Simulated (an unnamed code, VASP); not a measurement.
# Two plane-wave programs on CuRe2

```
CELL_PARAMETERS angstrom
-1.59775 1.59775 3.91947
1.59775 -1.59775 3.91947
1.59775 1.59775 -3.91947
ATOMIC_POSITIONS crystal
Cu 0.00000 0.00000 0.00000
Re 0.66500 0.66500 0.00000
Re 0.33500 0.33500 0.00000
```

Alike in both runs: task single point; functional PBE; k mesh 8 × 8 × 8; occupations gaussian, width 0.1 eV; no spin polarisation.

|  | VASP | unnamed code |
| --- | --- | --- |
| version | VASP 6.6.1 | unnamed code |
| potentials or method | VASP PAW PBE potentials, release 64 (Cu, Re) | scalar-relativistic, plane waves, PAW |
| plane-wave cutoff (eV) | 520 | 420 |
| valence electrons in the cell | 25 | 49 |

```csv
,VASP,unnamed code,unnamed code less VASP
gap on the k mesh at the Fermi level (eV),none,none,-
pressure (GPa),16.9,17.2,+0.36
"traceless stress, the component that is largest in VASP (GPa)",18.52,18.71,+0.197
rms of the force components (eV/Å),0.229,0.219,-0.0101
```

Atom by atom the forces differ by 0.010 eV/Å (rms over components). A gap of «none» marks a metal or a gap that the smearing closes. VASP's potentials hold 25 valence electrons a cell and the unnamed code's 49, so a difference there can come from the potentials and not from the codes.

Spin-orbit coupling is off throughout.

How long it took:

- unnamed code: 2 s of wall time on 1 thread of an Intel Xeon 6975P-C (Granite Rapids), started by `dft run input.yaml --threads 1 --pin off --max-ram 2560MiB --backend cpu --events-out ev --progress --plain --runs-dir out`.

Each run was timed once on a host shared with other jobs, which can slow it. A time includes anything else that the run computed. The unnamed code was a development build.
